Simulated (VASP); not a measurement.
# KTi (Pm-3m) in VASP: relaxation of cell and atoms with PBE

Aim: the relaxation of cell and atoms of KTi with PBE.

Program: VASP 6.6.1. These are calculated values, not measurements. Logs are shortened: lines on timing, memory, paths and dates and some standing lists are left out, and cuts for length are marked.

## (1) The cell of the first run

The structure is cubic, space group Pm-3m (No. 221). The conventional cell has a = 3.992 Å, b = 3.992 Å, c = 3.992 Å, α = 90.00°, β = 90.00°, γ = 90.00°. K (site symmetry m-3m) has 8 Ti at 3.46 Å and 6 K at 3.99 Å within 4.5 Å. Ti (site symmetry m-3m) has 8 K at 3.46 Å and 6 Ti at 3.99 Å within 4.5 Å.

## (2) Relaxation of cell and atoms, PBE

INCAR reads:

```
SYSTEM = KTi
ALGO     = Fast           ! electronic algorithm
EDIFF    = 1E-6           ! SCF threshold, eV
EDIFFG   = -0.01          ! ionic threshold
ENCUT    = 600            ! plane-wave cutoff, eV
GGA      = PE             ! functional
IBRION   = 2              ! ionic algorithm
ISIF     = 3              ! what is computed and relaxed
ISMEAR   = 0              ! smearing method
LASPH    = .True.         ! aspherical terms in the spheres
LCHARG   = .False.        ! write CHGCAR
LREAL    = .False.        ! projectors in reciprocal space
LWAVE    = .False.        ! write WAVECAR
NELM     = 60             ! most SCF steps
NSW      = 100            ! ionic steps
PREC     = Accurate       ! precision mode
SIGMA    = 0.1            ! smearing width, eV
```

KPOINTS reads:

```
k-points
0
Gamma
  14 14 14
  0 0 0
```

POSCAR reads:

```
KTi
1.0
    3.9915559357      0.0000000000      0.0000000000
    0.0000000000      3.9915559357      0.0000000000
    0.0000000000      0.0000000000      3.9915559357
K Ti
1 1
Direct
    0.0000000000      0.0000000000      0.0000000000
    0.5000000000      0.5000000000      0.5000000000
```

Potentials or basis: VASP PAW PBE potentials, release 64 (K_sv, Ti_sv).

Started as:

```
cat potpaw_PBE.64/K_sv/POTCAR potpaw_PBE.64/Ti_sv/POTCAR > POTCAR
mpirun -np 1 vasp_std > vasp.out
```

OUTCAR:

```text
SYSTEM = KTi
   EDIFF = 1E-6
   EDIFFG = -0.01
   ENCUT = 600
   GGA = PE
   IBRION = 2
   ISIF = 3
   ISMEAR = 0
   LASPH = .True.
   LREAL = .False.
   NELM = 60
   NSW = 100
   PREC = Accurate

 ion  position               nearest neighbor table
   1  0.000  0.000  0.000-
   2  0.500  0.500  0.500-

  LATTYP: Found a simple cubic cell.
 ALAT       =     3.9915559357

  Lattice vectors:

 A1 = (   3.9915559357,   0.0000000000,   0.0000000000)
 A2 = (   0.0000000000,   3.9915559357,   0.0000000000)
 A3 = (   0.0000000000,   0.0000000000,   3.9915559357)

Analysis of symmetry for initial positions (statically):
=====================================================================
 Subroutine PRICEL returns:
 Original cell was already a primitive cell.

 Routine SETGRP: Setting up the symmetry group for a
 simple cubic supercell.

 Subroutine GETGRP returns: Found 48 space group operations
 (whereof 48 operations were pure point group operations)
 out of a pool of 48 trial point group operations.

The static configuration has the point symmetry O_h .

Analysis of symmetry for dynamics (positions and initial velocities):
=====================================================================
 Subroutine PRICEL returns:
 Original cell was already a primitive cell.

 Routine SETGRP: Setting up the symmetry group for a
 simple cubic supercell.

 Subroutine GETGRP returns: Found 48 space group operations
 (whereof 48 operations were pure point group operations)
 out of a pool of 48 trial point group operations.

The dynamic configuration has the point symmetry O_h .

 Subroutine INISYM returns: Found 48 space group operations
 (whereof 48 operations are pure point group operations),
 and found     1 'primitive' translations

----------------------------------------------------------------------------------------

                                     Primitive cell

  volume of cell :      63.5955

  direct lattice vectors                    reciprocal lattice vectors
     3.991555936  0.000000000  0.000000000     0.250528870  0.000000000  0.000000000
     0.000000000  3.991555936  0.000000000     0.000000000  0.250528870  0.000000000
     0.000000000  0.000000000  3.991555936     0.000000000  0.000000000  0.250528870

[... 115 lines left out ...]
 non-spin polarized calculation
 RMM-DIIS sequential band-by-band and
 Gauss-broadening in eV      SIGMA  =   0.10
  energy-cutoff  :      600.00
  volume of cell :       63.60
 maximum number of plane-waves:      2176
 NGX is ok and might be reduce to    32

--------------------------------------- Ionic step        1  -------------------------------------------

 number of electron      20.9999989 magnetization

 Free energy of the ion-electron system (eV)
  ---------------------------------------------------
  ext. energy  EPLUGINS =         0.00000000
  ---------------------------------------------------
  free energy    TOTEN  =        -5.41682113 eV

  energy without entropy =       -5.39851170  energy(sigma->0) =       -5.40766641

------------------------ aborting loop EDIFF was not reached (unconverged)  ----------------------------

  FORCE on cell =-STRESS in cart. coord.  units (eV):
  Direction    XX          YY          ZZ          XY          YZ          ZX
  --------------------------------------------------------------------------------------
  -------------------------------------------------------------------------------------
  Total        1.1062247      1.1062247      1.1062247     -0.0000000     -0.0000000     -0.0000000
  in kB       27.8693782     27.8693782     27.8693782     -0.0000000     -0.0000000     -0.0000000
  external PRESSURE =      27.8693782 kB  Pullay stress =       0.0000000 kB
[... 89 lines left out ...]
  FREE ENERGIE OF THE ION-ELECTRON SYSTEM (eV)
  ---------------------------------------------------
  free  energy   TOTEN  =        -5.4125672418 eV

  energy  without entropy=       -5.3927937142  energy(sigma->0) =       -5.40268048

[... ionic steps 4 to 10 ...]

--------------------------------------- Ionic step       11  -------------------------------------------

 number of electron      20.9999992 magnetization

------------------------ aborting loop because EDIFF is reached ----------------------------------------
[... 67 lines left out ...]
--------------------------------------- Ionic step       13  -------------------------------------------

 number of electron      20.9999992 magnetization

 Free energy of the ion-electron system (eV)
  ---------------------------------------------------
  ext. energy  EPLUGINS =         0.00000000
  ---------------------------------------------------
  free energy    TOTEN  =        -5.41635596 eV

  energy without entropy =       -5.39789633  energy(sigma->0) =       -5.40712615

 E-fermi :   2.4805     XC(G=0):  -8.4690

 val. band max:        2.4768105266   @ k =   0.5000   0.4286   0.4286
 cond. band min:       2.4823025309   @ k =   0.2857   0.2857   0.0000
 fundamental gap:      0.0054920043
 Fermi energy:         2.4805455740

 k-point     1 :       0.0000    0.0000    0.0000
  band No.  band energies     occupation
      1     -55.1511      2.00000
      2     -31.3949      2.00000
      3     -31.3949      2.00000
      4     -31.3949      2.00000
      5     -27.9271      2.00000
      6     -11.4048      2.00000
      7     -11.4048      2.00000
      8     -11.4048      2.00000
      9      -1.2081      2.00000
     10       1.8739      2.00000
     11       1.8739      2.00000
     12       3.2251      0.00000
     13       3.2251      0.00000
     14       3.2251      0.00000
[... 377 lines left out ...]
      1     -55.1506      2.00000
      2     -31.4036      2.00000
      3     -31.3984      2.00000
      4     -31.3939      2.00000
      5     -27.9111      2.00000
      6     -11.5752      2.00000
      7     -11.4715      2.00000
      8     -11.3831      2.00000
      9       0.5257      2.00000
     10       2.0647      2.00000
     11       2.3797      1.84632
     12       2.9014      0.00000
     13       2.9657      0.00000
     14       3.1147      0.00000

 [... further k-points ...]

------------------------ aborting loop because EDIFF is reached ----------------------------------------

  FORCE on cell =-STRESS in cart. coord.  units (eV):
  Direction    XX          YY          ZZ          XY          YZ          ZX
  --------------------------------------------------------------------------------------
  -------------------------------------------------------------------------------------
  Total       -0.0187126     -0.0187126     -0.0187126      0.0000000     -0.0000000      0.0000000
  in kB       -0.4670064     -0.4670064     -0.4670064      0.0000000     -0.0000000      0.0000000
  external PRESSURE =      -0.4670064 kB  Pullay stress =       0.0000000 kB
[... 17 lines left out ...]
  FREE ENERGIE OF THE ION-ELECTRON SYSTEM (eV)
  ---------------------------------------------------
  free  energy   TOTEN  =        -5.4163559628 eV

  energy  without entropy=       -5.3978963345  energy(sigma->0) =       -5.40712615

 reached required accuracy - stopping structural energy minimisation
```

Run time: 21 min. Hardware: 1 thread of Intel Xeon 8259CL, shared host; peak memory 0.32 GiB.

What came out:

```
Free energy                           : -5.4164 eV
Relaxed volume                        : 32.10 Å³/atom
Relaxed cell                          : a = 4.004 Å, b = 4.004 Å, c = 4.004 Å, α = 90.00°, β = 90.00°, γ = 90.00°
Space group after relaxing (to 0.1 Å) : Pm-3m (No. 221)
Ionic steps                           : 13
Pressure after relaxing               : 0.0 GPa
Band gap on the k mesh                : zero (an odd number of electrons rules out a gap without spin polarisation)
```

The path:
```csv
step,energy change (eV),largest force (eV/Å),pressure (GPa),volume (Å³)
1,0.0000,0.0000,2.79,63.60
2,0.0157,0.0000,-5.59,68.82
3,0.0043,0.0000,-0.49,66.22
4,0.0030,0.0000,-0.43,65.81
5,0.0008,0.0000,0.05,64.70
6,0.0009,0.0000,-0.19,64.82
7,0.0008,0.0000,-0.18,64.72
8,0.0006,0.0000,-0.06,64.43
9,0.0005,0.0000,-0.06,64.34
10,0.0005,0.0000,0.12,64.17
11,0.0005,0.0000,-0.08,64.28
12,0.0005,0.0000,-0.05,64.23
13,0.0005,0.0000,-0.05,64.20
```

Final structure:
```xyz
2
Lattice="4.0041 0.0000 0.0000 0.0000 4.0041 0.0000 0.0000 0.0000 4.0041" Properties=species:S:1:pos:R:3 pbc="T T T"
K     0.0000    0.0000    0.0000
Ti    2.0021    2.0021    2.0021
```
